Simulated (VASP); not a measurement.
# Co (P6_3/mmc) in VASP: a series of runs, part 2 of 2

VASP 6.6.1. The steps go on from the part before.

## (5) Single point, PBE

This run uses another cell than the first one, of 10.37 Å³/atom.

Contents of INCAR:

```
SYSTEM = Co
PREC = Accurate
ENCUT = 690
EDIFF = 1E-6
ISMEAR = -1
SIGMA = 0.1
LREAL = .False.
LASPH = .True.
NELM = 120
ALGO = Normal
ISIF = 2
LWAVE = .False.
LCHARG = .False.
GGA = PE
NBANDS = 24
GGA_COMPAT = .False.
```

Contents of KPOINTS:

```
regular mesh
0
Gamma
  7 7 4
  0 0 0
```

Contents of POSCAR:

```
Co
1.0
    2.4583936733      0.0000000000      0.0000000000
   -1.2291968366      2.1290313736      0.0000000000
    0.0000000000      0.0000000000      3.9606917934
Co
2
Direct
    0.3333333333      0.6666666667      0.2500000000
    0.6666666667      0.3333333333      0.7500000000
```

Potentials or basis: VASP PAW PBE potentials, release 64 (Co_sv).

Command:

```console
> cat potpaw_PBE.64/Co_sv/POTCAR > POTCAR
> mpirun -np 1 vasp_std > vasp.out
```

OUTCAR:

```text
SYSTEM = Co
   PREC = Accurate
   ENCUT = 690
   EDIFF = 1E-6
   ISMEAR = -1
   LREAL = .False.
   LASPH = .True.
   NELM = 120
   ISIF = 2
   GGA = PE

 ion  position               nearest neighbor table
   1  0.333  0.667  0.250-   2 2.44   2 2.44   2 2.44   2 2.44   2 2.44   2 2.44
   2  0.667  0.333  0.750-   1 2.44   1 2.44   1 2.44   1 2.44   1 2.44   1 2.44

  LATTYP: Found a hexagonal cell.
 ALAT       =     2.4583936733
 C/A-ratio  =     1.6110893208

  Lattice vectors:

 A1 = (   2.4583936733,   0.0000000000,   0.0000000000)
 A2 = (  -1.2291968366,   2.1290313736,   0.0000000000)
 A3 = (   0.0000000000,   0.0000000000,   3.9606917934)

Analysis of symmetry for initial positions (statically):
=====================================================================
 Subroutine PRICEL returns:
 Original cell was already a primitive cell.

 Routine SETGRP: Setting up the symmetry group for a
 hexagonal supercell.

 Subroutine GETGRP returns: Found 24 space group operations
 (whereof 12 operations were pure point group operations)
 out of a pool of 24 trial point group operations.

The static configuration has the point symmetry D_3d.
 The point group associated with its full space group is D_6h.

Analysis of symmetry for dynamics (positions and initial velocities):
=====================================================================
 Subroutine PRICEL returns:
 Original cell was already a primitive cell.

 Routine SETGRP: Setting up the symmetry group for a
 hexagonal supercell.

 Subroutine GETGRP returns: Found 24 space group operations
 (whereof 12 operations were pure point group operations)
 out of a pool of 24 trial point group operations.

The dynamic configuration has the point symmetry D_3d.
 The point group associated with its full space group is D_6h.

 Subroutine INISYM returns: Found 24 space group operations
 (whereof 12 operations are pure point group operations),
 and found     1 'primitive' translations

[... 109 lines left out ...]
   EFERMI_NEDOS =   21; number of points for ismear=-14 and -15
   IALGO  =     38    algorithm
   IMIX   =      4    mixing-type and parameters
     AMIX     =   0.40;   BMIX     =  1.00
     AMIX_MAG =   1.60;   BMIX_MAG =  1.00
  volume/ion in A,a.u.               =      10.37        69.95
  Fermi-wavevector in a.u.,A,eV,Ry     =   1.930633  3.648366 50.713567  3.727342
  Thomas-Fermi vector in A             =   2.962809
   LORBIT       =      0    0 simple, 1 ext, 2 COOP (PROOUT), +10 PAW based schemes
   GGA     = PE    functional components
   LHFCALC =     F    Hartree Fock is set to
   AEXX    =    0.0000 exact exchange contribution
   IVDW    =     0    specifies the selected vdW correction
   LEPSILON=     F    determine dielectric tensor
   LRPA    =     F    only Hartree local field effects (RPA)
 non-spin polarized calculation
  energy-cutoff  :      690.00
  volume of cell :       20.73
 maximum number of plane-waves:       864
 NGX is ok and might be reduce to    24
   NGX = 11   NGY = 11   NGZ = 17

 number of electron      34.0000006 magnetization

 Free energy of the ion-electron system (eV)
  ---------------------------------------------------
  ext. energy  EPLUGINS =         0.00000000
  ---------------------------------------------------
  free energy    TOTEN  =       -13.92224411 eV

  energy without entropy =      -13.76908442  energy(sigma->0) =      -13.84566426

 E-fermi :  12.7014     XC(G=0): -14.2065

 val. band max:       12.5885972029   @ k =   0.2857   0.2857   0.2500
 cond. band min:      12.7137289828   @ k =   0.1429   0.0000   0.5000
 fundamental gap:      0.1251317799
 Fermi energy:        12.7014397159

 k-point     1 :       0.0000    0.0000    0.0000
  band No.  band energies     occupation
      1     -82.4750      2.00000
      2     -82.4027      2.00000
      3     -45.9169      2.00000
      4     -45.5829      2.00000
      5     -45.5829      2.00000
      6     -45.5242      2.00000
[... 637 lines left out ...]
     23      23.7621      0.00000
     24      23.7621      0.00000

------------------------ aborting loop because EDIFF is reached ----------------------------------------

  FORCE on cell =-STRESS in cart. coord.  units (eV):
  Direction    XX          YY          ZZ          XY          YZ          ZX
  --------------------------------------------------------------------------------------
  -------------------------------------------------------------------------------------
  Total       -0.3996784     -0.3996784     -0.0027500     -0.0000000     -0.0000000     -0.0000000
  in kB      -30.8899170    -30.8899170     -0.2125376     -0.0000000     -0.0000000     -0.0000000
  external PRESSURE =     -20.6641239 kB  Pullay stress =       0.0000000 kB

 VOLUME and BASIS-vectors are now :
 -----------------------------------------------------------------------------
  energy-cutoff  :      690.00
  volume of cell :       20.73
      direct lattice vectors                 reciprocal lattice vectors
     2.458393673  0.000000000  0.000000000     0.406769677  0.234848582  0.000000000
    -1.229196837  2.129031374  0.000000000     0.000000000  0.469697165  0.000000000
     0.000000000  0.000000000  3.960691793     0.000000000  0.000000000  0.252481145

 POSITION                                       TOTAL-FORCE (eV/Angst)
 -----------------------------------------------------------------------------------
     -0.00000      1.41935      0.99017         0.000000     -0.000000      0.000000
      1.22920      0.70968      2.97052        -0.000000      0.000000      0.000000
 -----------------------------------------------------------------------------------
    total drift:                               -0.000000      0.000000     -0.000000

  FREE ENERGIE OF THE ION-ELECTRON SYSTEM (eV)
  ---------------------------------------------------
  free  energy   TOTEN  =       -13.9222441086 eV

  energy  without entropy=      -13.7690844189  energy(sigma->0) =      -13.84566426
```

stdout:

```text
POSCAR found type information on POSCAR Co
 POSCAR found :  1 types and       2 ions
 scaLAPACK will be used
 LDA part: xc-table for (Slater+PW92), standard interpolation
 POSCAR, INCAR and KPOINTS ok, starting setup
 FFT: planning ... GRIDC
 FFT: planning ... GRID_SOFT
 FFT: planning ... GRID
 WAVECAR not read
 entering main loop
```

It took 22 s on 1 thread of AMD EPYC 7R13 (Zen 3), shared host; peak memory 0.12 GiB.

Results:

```
Free energy            : -13.9222 eV
Pressure               : -2.1 GPa
Band gap on the k mesh : zero (bands 17 and 18 overlap by 1.50 eV)
```

Caveat: the k points lie up to 0.42 Å⁻¹ apart, too coarse for converged energies and pressures of a metal; the run has no spin polarisation. Spin polarisation is off, so any magnetic state and its effect on volume and gap are missing.

## (6) Single point, PBE, collinear spin, ferromagnetic start

Contents of INCAR:

```
PREC = Accurate
ENCUT = 690
EDIFF = 1E-6
ISMEAR = -1
SIGMA = 0.05
LREAL = False
LASPH = True
NELM = 200
ALGO = Normal
ISIF = 2
LWAVE = False
LCHARG = False
ISPIN = 2
MAGMOM = 1.69 1.69
LORBIT = 11
LMAXMIX = 4
GGA = PE
NBANDS = 28
GGA_COMPAT = False
```

Contents of KPOINTS:

```
regular mesh
0
Gamma
  7 7 4
```

Contents of POSCAR:

```
Co
1.0
    2.4935221926      0.0000000000      0.0000000000
   -1.2467610963      2.1594535637      0.0000000000
    0.0000000000      0.0000000000      4.0277844638
Co
2
Direct
    0.3333333333      0.6666666667      0.2500000000
    0.6666666667      0.3333333333      0.7500000000
```

Potentials or basis: VASP PAW PBE potentials, release 64 (Co_sv).

Command:

```console
> cat potpaw_PBE.64/Co_sv/POTCAR > POTCAR
> mpirun -np 1 vasp_std > vasp.out
```

It took 35 s on 1 thread of Intel Xeon Platinum 8375C at 2.90GHz (Ice Lake), shared host; peak memory 0.17 GiB.

Results (log left out):

```
Free energy                                           : -14.2199 eV
Pressure                                              : -1.8 GPa
Net moment                                            : 3.17 μB per cell
Site moments                                          : Co +1.66 μB
Valence electrons inside the program's atomic spheres : Co 15.06
```

Stress tensor (GPa, compression positive):
```
-1.85  0.00  0.00
 0.00 -1.85  0.00
 0.00  0.00 -1.55
```

Levels at points of the mesh, in eV from the Fermi level:
Spin up:
| k point | band 17 | band 18 | band 19 | band 20 | band 21 | band 22 |
| --- | --- | --- | --- | --- | --- | --- |
| (0.00, 0.00, 0.00) | -1.92 | -0.81 | -0.81 | -0.13 | 6.35 | 21.83 |
| (0.00, 0.00, 0.50) | -1.12 | -1.12 | -1.12 | -1.12 | 14.98 | 14.98 |
Spin down:
```tsv
k point	band 13	band 14	band 15	band 16	band 17	band 18	band 19	band 20
(0.00, 0.00, 0.00)	-0.97	-0.60	-0.60	-0.21	-0.17	-0.17	1.06	1.06
(0.00, 0.00, 0.50)	-1.04	-1.04	-1.04	-1.04	0.72	0.72	0.72	0.72
```

Caveat: the k points lie up to 0.42 Å⁻¹ apart.

## (7) Summary

| spin | cell | k mesh | smearing | gap on the mesh (eV) | pressure (GPa) | moment (μB) |
| --- | --- | --- | --- | --- | --- | --- |
| collinear, ferromagnetic start | a = 2.494, b = 2.494, c = 4.028 Å, angles 90.0, 90.0, 120.0°, 2 atoms | 4 × 4 × 2 | fermi-dirac 0.05 eV | none | 0.4 | 3.37 |
| off | a = 2.458, b = 2.458, c = 3.961 Å, angles 90.0, 90.0, 120.0°, 2 atoms | 2 × 2 × 2 | fermi-dirac 0.1 eV | none | 13.3 | - |
| collinear, ferromagnetic start | a = 2.494, b = 2.494, c = 4.028 Å, angles 90.0, 90.0, 120.0°, 2 atoms | 2 × 2 × 1 | fermi-dirac 0.05 eV | none | -1.9 | 2.57 |
| off | a = 2.458, b = 2.458, c = 3.961 Å, angles 90.0, 90.0, 120.0°, 2 atoms | 7 × 7 × 4 | fermi-dirac 0.1 eV | none | -2.1 | - |
| collinear, ferromagnetic start | a = 2.494, b = 2.494, c = 4.028 Å, angles 90.0, 90.0, 120.0°, 2 atoms | 7 × 7 × 4 | fermi-dirac 0.05 eV | none | -1.8 | 3.17 |

Alike in all rows: task single point; level PBE; potentials or basis VASP PAW PBE potentials, release 64 (Co_sv); cutoff (eV) 690.

Caveats: all runs use coarse meshes.

Absolute energies hang on the potentials; compare differences alone.

The gap in the log of VASP goes by the Fermi energy; the results here count the filled bands.